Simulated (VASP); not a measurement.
# I (Cmce) in VASP: a series of runs

Runs on I. Level: r2SCAN. Tasks: single point.

Program: VASP 6.6.1. These are calculated values, not measurements. Logs are shortened: lines on timing, memory, paths and dates and some standing lists are left out, and cuts for length are marked.

**1. The cell of the first run**

It takes space group Cmce (No. 64, orthorhombic). The conventional cell has a = 7.820 Å, b = 4.691 Å, c = 9.962 Å, α = 90.00°, β = 90.00°, γ = 90.00°. Within 3.7 Å of I (site symmetry m) lie 3 I at 2.80 to 3.49 Å.

**2. Single point, r2SCAN (45.68 Å³/atom)**

Contents of POSCAR:

```
I
1.0
    3.9097727166     -2.3454331114      0.0000000000
    3.9097727166      2.3454331114      0.0000000000
    0.0000000000      0.0000000000      9.9617381007
I
4
Direct
    0.8452745256      0.1547254744      0.8800124193
    0.3452745256      0.6547254744      0.6199875807
    0.1547254744      0.8452745256      0.1199875807
    0.6547254744      0.3452745256      0.3800124193
```

Contents of INCAR.step1:

```
PREC = Accurate
ENCUT = 520
ISMEAR = 0
SIGMA = 0.01
LREAL = False
LASPH = True
NELM = 60
NBANDS = 22
GGA = PE
ALGO = Normal
EDIFF = 1E-4
LWAVE = True
LCHARG = False
```

Contents of INCAR.step2:

```
PREC = Accurate
ENCUT = 520
EDIFF = 1E-6
ISMEAR = 0
SIGMA = 0.01
LREAL = False
LASPH = True
NELM = 60
ALGO = Normal
ISIF = 2
LWAVE = False
LCHARG = False
METAGGA = R2SCAN
LMIXTAU = True
NBANDS = 22
ISTART = 1
```

Contents of KPOINTS:

```
regular mesh
0
Gamma
  6 6 2
```

Potentials or basis: VASP PAW PBE potentials, release 64 (I).

Started as:

```bash
$ cat potpaw_PBE.64/I/POTCAR > POTCAR
$ cp INCAR.step1 INCAR
$ mpirun -np 1 vasp_std > vasp.out
$ cp INCAR.step2 INCAR
$ mpirun -np 1 vasp_std > vasp.out
```

OUTCAR:

```text
PREC = Accurate
   ENCUT = 520
   EDIFF = 1E-6
   ISMEAR = 0
   LREAL = False
   LASPH = True
   NELM = 60
   ISIF = 2
   METAGGA = R2SCAN
   ISTART = 1

 ion  position               nearest neighbor table
   1  0.845  0.155  0.880-   3 2.80   2 3.49   2 3.49
   2  0.345  0.655  0.620-   4 2.80   1 3.49   1 3.49
   3  0.155  0.845  0.120-   1 2.80   4 3.49   4 3.49
   4  0.655  0.345  0.380-   2 2.80   3 3.49   3 3.49

  LATTYP: Found a base centered orthorhombic cell.
 ALAT       =     4.6908662228
 B/A-ratio  =     1.6669725935
 C/A-ratio  =     2.1236457463

  Lattice vectors:

 A1 = (  -3.9097727166,  -2.3454331114,   0.0000000000)
 A2 = (   3.9097727166,  -2.3454331114,   0.0000000000)
 A3 = (   0.0000000000,   0.0000000000,   9.9617381007)

Analysis of symmetry for initial positions (statically):
=====================================================================
 Subroutine PRICEL returns:
 Original cell was already a primitive cell.

 Routine SETGRP: Setting up the symmetry group for a
 base centered orthorhombic supercell.

 Subroutine GETGRP returns: Found  8 space group operations
 (whereof  4 operations were pure point group operations)
 out of a pool of  8 trial point group operations.

The static configuration has the point symmetry C_2h.
 The point group associated with its full space group is D_2h.

Analysis of symmetry for dynamics (positions and initial velocities):
=====================================================================
 Subroutine PRICEL returns:
 Original cell was already a primitive cell.

 Routine SETGRP: Setting up the symmetry group for a
 base centered orthorhombic supercell.

 Subroutine GETGRP returns: Found  8 space group operations
 (whereof  4 operations were pure point group operations)
 out of a pool of  8 trial point group operations.

The dynamic configuration has the point symmetry C_2h.
 The point group associated with its full space group is D_2h.

 Subroutine INISYM returns: Found  8 space group operations
 (whereof  4 operations are pure point group operations),
 and found     1 'primitive' translations

----------------------------------------------------------------------------------------

                                     Primitive cell

  volume of cell :     182.7005

  direct lattice vectors                    reciprocal lattice vectors
     3.909772717 -2.345433111  0.000000000     0.127884672 -0.213180243  0.000000000
     3.909772717  2.345433111  0.000000000     0.127884672  0.213180243  0.000000000
     0.000000000  0.000000000  9.961738101     0.000000000  0.000000000  0.100384089

  length of vectors
     4.559317841  4.559317841  9.961738101     0.248596672  0.248596672  0.100384089

  position of ions in fractional coordinates (direct lattice)
     0.845274526  0.154725474  0.880012419
     0.345274526  0.654725474  0.619987581
     0.154725474  0.845274526  0.119987581
     0.654725474  0.345274526  0.380012419

  ion indices of the primitive-cell ions
   primitive index   ion index
                 1           1
                 2           2
                 3           3
                 4           4

----------------------------------------------------------------------------------------

 KPOINTS: regular mesh

Automatic generation of k-mesh.
 Grid dimensions read from file:
 generate k-points for:    6    6    2

 Generating k-lattice:

  Cartesian coordinates                     Fractional coordinates (reciprocal lattice)
     0.021314112 -0.035530040  0.000000000     0.166666667 -0.000000000  0.000000000
     0.021314112  0.035530040  0.000000000    -0.000000000  0.166666667  0.000000000
     0.000000000  0.000000000  0.050192044     0.000000000  0.000000000  0.500000000

  Length of vectors
     0.041432779  0.041432779  0.050192044

  Shift w.r.t. Gamma in fractional coordinates (k-lattice)
     0.000000000  0.000000000  0.000000000

 Subroutine IBZKPT returns following result:
 ===========================================

 Found     26 irreducible k-points:

 Following reciprocal coordinates:
            Coordinates               Weight
  0.000000  0.000000  0.000000      1.000000
  0.166667  0.000000  0.000000      4.000000
  0.333333  0.000000  0.000000      4.000000
  0.500000  0.000000  0.000000      2.000000
  0.166667  0.166667  0.000000      2.000000
  0.333333  0.166667  0.000000      4.000000
[... 16 lines left out ...]
  0.333333  0.333333  0.500000      2.000000
  0.500000  0.333333  0.500000      4.000000
 [... further k-points ...]
   k-points           NKPTS =     26   k-points in BZ     NKDIM =     26   number of bands    NBANDS=     22
   number of dos      NEDOS =    301   number of ions     NIONS =      4
   total plane-waves  NPLWV = 103680
   dimension x,y,z NGX =    36 NGY =   36 NGZ =   80
   dimension x,y,z NGXF=    72 NGYF=   72 NGZF=  160
   ions per type =               4
   NGX,Y,Z   is equivalent  to a cutoff of  13.13, 13.13, 13.35 a.u.
   NGXF,Y,Z  is equivalent  to a cutoff of  26.25, 26.25, 26.70 a.u.
 SYSTEM =  unknown system
   PREC   = accura    normal or accurate (medium, high low for compatibility)
   ISTART =      1    job   : 0-new  1-cont  2-samecut
   ICHARG =      0    charge: 1-file 2-atom 10-const
   ISPIN  =      1    spin polarized calculation?
   LNONCOLLINEAR =      F non collinear calculations
   LSORBIT =      F    spin-orbit coupling
   LASPH  =      T    aspherical Exc in radial PAW
   ENCUT  =  520.0 eV  38.22 Ry    6.18 a.u.   8.48  8.48 18.52*2*pi/ulx,y,z
   NELM   =     60;   NELMIN=  2; NELMDL=  0     # of ELM steps
   EDIFF  = 0.1E-05   stopping-criterion for ELM
   LREAL  =      F    real-space projection
   EDIFFG = 0.1E-04   stopping-criterion for IOM
   NSW    =      0    number of steps for IOM
   IBRION =     -1    ionic relax: 0-MD 1-quasi-New 2-CG
   NFREE  =      0    steps in history (QN), initial steepest desc. (CG)
   ISIF   =      2    stress and relaxation
   ISYM   =      2    0-nonsym 1-usesym 2-fastsym
   POTIM  = 0.5000    time-step for ionic-motion
   TEBEG  =    0.0;   TEEND  =   0.0 temperature during run
   PSTRESS=    0.0 pullay stress
   NELECT =      28.0000    total number of electrons
   NUPDOWN=      -1.0000    fix difference up-down
   EMIN   =  10.00;   EMAX   =-10.00  energy-range for DOS
   EFERMI =   0.00;   METHOD = LEGACY
   ISMEAR =     0;   SIGMA  =   0.01  broadening in eV -4-tet -1-fermi 0-gaus
   EFERMI_NEDOS =   21; number of points for ismear=-14 and -15
   IALGO  =     38    algorithm
   IMIX   =      4    mixing-type and parameters
     AMIX     =   0.40;   BMIX     =  1.00
     AMIX_MAG =   1.60;   BMIX_MAG =  1.00
  volume/ion in A,a.u.               =      45.68       308.23
  Fermi-wavevector in a.u.,A,eV,Ry     =   0.876088  1.655566 10.442877  0.767530
  Thomas-Fermi vector in A             =   1.995849
   LORBIT       =      0    0 simple, 1 ext, 2 COOP (PROOUT), +10 PAW based schemes
   METAGGA = R2SCAN    functional components
   LHFCALC =     F    Hartree Fock is set to
   AEXX    =    0.0000 exact exchange contribution
   IVDW    =     0    specifies the selected vdW correction
   LEPSILON=     F    determine dielectric tensor
   LRPA    =     F    only Hartree local field effects (RPA)
 non-spin polarized calculation
 Gauss-broadening in eV      SIGMA  =   0.01
  energy-cutoff  :      520.00
  volume of cell :      182.70
 maximum number of plane-waves:      4941
 NGX is ok and might be reduce to    36

 number of electron      27.9999999 magnetization

 Free energy of the ion-electron system (eV)
  ---------------------------------------------------
  ext. energy  EPLUGINS =         0.00000000
  ---------------------------------------------------
  free energy    TOTEN  =       -98.20887322 eV

  energy without entropy =      -98.20887322  energy(sigma->0) =      -98.20887322

 E-fermi :   1.6668     XC(G=0):  -8.0824

 val. band max:        1.6149506763   @ k =   0.0000   0.0000   0.0000
 cond. band min:       2.7887875957   @ k =   0.5000   0.5000   0.0000
 fundamental gap:      1.1738369194
 Fermi energy:         1.6667602988

 k-point     1 :       0.0000    0.0000    0.0000
  band No.  band energies     occupation
      1     -12.0811      2.00000
      2     -11.4937      2.00000
      3     -10.3561      2.00000
      4      -9.2765      2.00000
      5      -2.8361      2.00000
      6      -1.4335      2.00000
[... 14 lines left out ...]
     21       9.5120      0.00000
     22      10.0566      0.00000

 k-point     2 :       0.1667    0.0000    0.0000
  band No.  band energies     occupation
      1     -11.9926      2.00000
      2     -11.4706      2.00000
      3     -10.2868      2.00000
      4      -9.3599      2.00000
      5      -2.8178      2.00000
      6      -1.7114      2.00000
[... 14 lines left out ...]
     21       9.2872      0.00000
     22       9.6475      0.00000

 k-point     3 :       0.3333    0.0000    0.0000
  band No.  band energies     occupation
      1     -11.7725      2.00000
      2     -11.4535      2.00000
      3     -10.1040      2.00000
      4      -9.5812      2.00000
      5      -2.8509      2.00000
      6      -2.3751      2.00000
[... 14 lines left out ...]
     21       9.6226      0.00000
     22      10.5521      0.00000

 k-point     4 :       0.5000    0.0000    0.0000
  band No.  band energies     occupation
      1     -11.5496      2.00000
      2     -11.5496      2.00000
      3      -9.8552      2.00000
      4      -9.8552      2.00000
      5      -2.8048      2.00000
      6      -2.8048      2.00000
[... 14 lines left out ...]
     21      10.6070      0.00000
     22      10.6070      0.00000

 k-point     5 :       0.1667    0.1667    0.0000
  band No.  band energies     occupation
      1     -12.0306      2.00000
      2     -11.4570      2.00000
      3     -10.3119      2.00000
      4      -9.2655      2.00000
      5      -2.7892      2.00000
      6      -1.4849      2.00000
[... 417 lines left out ...]
 k-point    22 :      -0.1667    0.1667    0.5000
  band No.  band energies     occupation
      1     -11.6604      2.00000
      2     -11.6604      2.00000
      3      -9.8348      2.00000
      4      -9.8348      2.00000
      5      -2.5197      2.00000
      6      -2.5197      2.00000
[... 14 lines left out ...]
     21       9.5253      0.00000
     22       9.5253      0.00000

 k-point    23 :       0.3333    0.3333    0.5000
  band No.  band energies     occupation
      1     -11.7119      2.00000
      2     -11.7119      2.00000
      3      -9.6861      2.00000
      4      -9.6861      2.00000
      5      -2.1998      2.00000
      6      -2.1998      2.00000
[... 14 lines left out ...]
     21       9.7246      0.00000
     22       9.7246      0.00000

 k-point    24 :       0.5000    0.3333    0.5000
  band No.  band energies     occupation
      1     -11.6364      2.00000
      2     -11.6364      2.00000
      3      -9.7055      2.00000
      4      -9.7055      2.00000
      5      -2.3366      2.00000
      6      -2.3366      2.00000
[... 14 lines left out ...]
     21       9.6897      0.00000
     22       9.6897      0.00000

 [... further k-points ...]
[... 5 lines left out ...]
  --------------------------------------------------------------------------------------
  -------------------------------------------------------------------------------------
  Total       -0.1418698     -0.8144472     -1.4935302      0.0000000      0.0000000      0.0000000
  in kB       -1.2441162     -7.1422303    -13.0973947      0.0000000      0.0000000      0.0000000
  external PRESSURE =      -7.1612471 kB  Pullay stress =       0.0000000 kB

 VOLUME and BASIS-vectors are now :
 -----------------------------------------------------------------------------
  energy-cutoff  :      520.00
  volume of cell :      182.70
      direct lattice vectors                 reciprocal lattice vectors
     3.909772717 -2.345433111  0.000000000     0.127884672 -0.213180243  0.000000000
     3.909772717  2.345433111  0.000000000     0.127884672  0.213180243  0.000000000
     0.000000000  0.000000000  9.961738101     0.000000000  0.000000000  0.100384089

 POSITION                                       TOTAL-FORCE (eV/Angst)
 -----------------------------------------------------------------------------------
      3.90977     -1.61964      8.76645         0.000000     -0.110483      0.130687
      3.90977      0.72580      6.17615         0.000000     -0.110483     -0.130687
      3.90977      1.61964      1.19528         0.000000      0.110483     -0.130687
      3.90977     -0.72580      3.78558         0.000000      0.110483      0.130687
 -----------------------------------------------------------------------------------
    total drift:                               -0.000000     -0.000000     -0.000000

  FREE ENERGIE OF THE ION-ELECTRON SYSTEM (eV)
  ---------------------------------------------------
  free  energy   TOTEN  =       -98.2088732170 eV

  energy  without entropy=      -98.2088732170  energy(sigma->0) =      -98.20887322
```

It took 5.1 min on 1 thread of Intel Xeon 8259CL, shared host; peak memory 0.38 GiB.

What came out:

* Free energy: -98.2089 eV
* Pressure: -0.7 GPa
* Largest force: 0.171 eV/Å
* Band gap on the k mesh: 1.17 eV (least direct gap 1.24 eV)

Forces in eV/Å, atoms in the order of the input:
```
I    0.000 -0.110  0.131
I    0.000 -0.110 -0.131
I    0.000  0.110 -0.131
I    0.000  0.110  0.131
```

Stress tensor (GPa, compression positive):
```
-0.12  0.00  0.00
 0.00 -0.71  0.00
 0.00  0.00 -1.31
```

Caveat: the PAW data sets were made with another functional, which shifts forces and pressure a little; spin-orbit coupling is left out, which moves the levels of the heavy elements. A k mesh can miss the band edges.

**3. Single point, r2SCAN (47.01 Å³/atom)**

This run uses another cell than the first one, of 47.01 Å³/atom.

Contents of POSCAR:

```
I
1.0
    3.9473689914     -2.3679867364      0.0000000000
    3.9473689914      2.3679867364      0.0000000000
    0.0000000000      0.0000000000     10.0575299204
I
4
Direct
    0.8452745256      0.1547254744      0.8800124193
    0.3452745256      0.6547254744      0.6199875807
    0.1547254744      0.8452745256      0.1199875807
    0.6547254744      0.3452745256      0.3800124193
```

Contents of INCAR.step1:

```
SYSTEM = I
PREC = Accurate ; ENCUT = 520
ISMEAR = 0 ; SIGMA = 0.01
LREAL = .False. ; LASPH = .True.
NELM = 60 ; NBANDS = 22
GGA = PE ; ALGO = Normal
EDIFF = 1E-4 ; LWAVE = .True.
LCHARG = .False.
```

Contents of INCAR.step2:

```
SYSTEM = I
PREC = Accurate ; ENCUT = 520
EDIFF = 1E-7 ; ISMEAR = 0
SIGMA = 0.01 ; LREAL = .False.
LASPH = .True. ; NELM = 60
ALGO = Normal ; ISIF = 2
LWAVE = .False. ; LCHARG = .False.
METAGGA = R2SCAN ; LMIXTAU = .True.
NBANDS = 22 ; ISTART = 1
```

Contents of KPOINTS:

```
Automatic mesh
0
Gamma
  6 6 2
  0 0 0
```

Potentials or basis: VASP PAW PBE potentials, release 64 (I).

Started as:

```bash
$ cat potpaw_PBE.64/I/POTCAR > POTCAR
$ cp INCAR.step1 INCAR
$ mpirun -np 1 vasp_std > vasp.out
$ cp INCAR.step2 INCAR
$ mpirun -np 1 vasp_std > vasp.out
```

It used 270 s of CPU time on 1 thread of Intel Xeon 8259CL, with other jobs on the host.

The run converged. Its results:

| Property | Result |
| --- | --- |
| Free energy | -98.1764 eV |
| Pressure | -1.3 GPa |
| Largest force | 0.320 eV/Å |
| Band gap on the k mesh | 1.12 eV (least direct gap 1.18 eV) |

Forces in eV/Å, atoms in the order of the input:
```
I    0.000 -0.207  0.244
I    0.000 -0.207 -0.244
I    0.000  0.207 -0.244
I    0.000  0.207  0.244
```

Stress tensor (GPa, compression positive):
```
-0.20  0.00  0.00
 0.00 -1.25  0.00
 0.00  0.00 -2.33
```

Levels at points of the mesh, in eV from the valence-band top:
| k point | band 11 | band 12 | band 13 | band 14 | band 15 | band 16 | band 17 | band 18 |
| --- | --- | --- | --- | --- | --- | --- | --- | --- |
| (0.00, 0.00, 0.00) | -1.10 | -0.52 | -0.35 | 0.00 | 1.18 | 2.02 | 5.64 | 5.84 |
| (0.50, 0.00, 0.00) | -1.29 | -1.29 | -0.58 | -0.58 | 2.10 | 2.10 | 6.02 | 6.02 |
| (0.50, 0.50, 0.00) | -1.61 | -1.28 | -0.65 | -0.30 | 1.12 | 1.82 | 5.74 | 6.64 |
| (0.00, 0.00, 0.50) | -0.89 | -0.89 | -0.15 | -0.15 | 1.49 | 1.49 | 6.05 | 6.05 |
| (0.50, 0.00, 0.50) | -0.73 | -0.73 | -0.06 | -0.06 | 1.50 | 1.50 | 6.36 | 6.36 |
| (0.50, 0.50, 0.50) | -1.06 | -1.06 | -0.88 | -0.88 | 1.37 | 1.37 | 6.61 | 6.61 |

Caveat: the PAW data sets were made with another functional, which shifts forces and pressure a little; spin-orbit coupling is left out, which moves the levels of the heavy elements. r2SCAN opens gaps a little over a GGA but as a rule still falls short of measured ones.
